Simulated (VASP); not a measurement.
Input of a VASP 6.6.1 run:

INCAR

```
SYSTEM = Sn2Sb3Te
  ALGO = Normal
  EDIFF = 1E-7
  EDIFFG = -0.08
  ENCUT = 600
  GGA = PE
  IBRION = 2
  ISIF = 3
  ISMEAR = 0
  LASPH = .TRUE.
  LCHARG = .FALSE.
  LREAL = .FALSE.
  LWAVE = .FALSE.
  NELM = 60
  NSW = 36
  PREC = Accurate
  SIGMA = 0.2
```

The input KPOINTS:

```
k-points
0
G
  4 4 2
  0 0 0
```

The input POSCAR:

```
Sn2Sb3Te
1.0
    4.8191523600      0.0000000000      0.0000000000
   -2.4095761800      4.1735083600      0.0000000000
    0.0000000000      0.0000000000     11.0022421500
Sn Sb Te
2 3 1
Direct
    0.3333333300      0.6666666700      0.3241748600
    0.6666666700      0.3333333300      0.6758251400
    0.0000000000      0.0000000000      0.2892344600
    0.0000000000      0.0000000000      0.7107655400
    0.0000000000      0.0000000000      0.0000000000
    0.0000000000      0.0000000000      0.5000000000
```

Potentials or basis: VASP PAW PBE potentials, release 64 (Sn_d, Sb, Te).

The run is started by

```sh
$ cat potpaw_PBE.64/Sn_d/POTCAR potpaw_PBE.64/Sb/POTCAR potpaw_PBE.64/Te/POTCAR > POTCAR
$ mpirun -np 1 vasp_std > vasp.out
```

Q: What does it give for the space group after relaxing (to 0.1 Å)?

A: P-3m1 (No. 164).

Q: Estimate the relaxed volume.

A: 36.25 Å³/atom.

Final structure:
```yaml
crystal:
  lattice:
    - [4.41137, 0.00000, 0.00000]
    - [-2.20568, 3.82036, 0.00000]
    - [0.00000, 0.00000, 12.90679]
  atoms:
    - { symbol: Sn, position: [0.33333, 0.66667, 0.34021] }
    - { symbol: Sn, position: [0.66667, 0.33333, 0.65979] }
    - { symbol: Sb, position: [0.00000, 0.00000, 0.21844] }
    - { symbol: Sb, position: [0.00000, 0.00000, 0.78156] }
    - { symbol: Sb, position: [0.00000, 0.00000, 0.00000] }
    - { symbol: Te, position: [0.00000, 0.00000, 0.50000] }
```

Caveat: the k points lie up to 0.41 Å⁻¹ apart in the final cell, too coarse for converged energies and pressures of a metal; a cell axis changed by over 15 % at a fixed basis, so the end point is rough; an odd number of electrons without spin polarisation forces a metal; a magnetic or distorted state may lie lower.

The PBE cell relaxation behind this (6 atoms in its input) took 44 min on one MPI rank of Intel Xeon Platinum 8259CL (Skylake/Cascade Lake). The host was shared with other jobs.
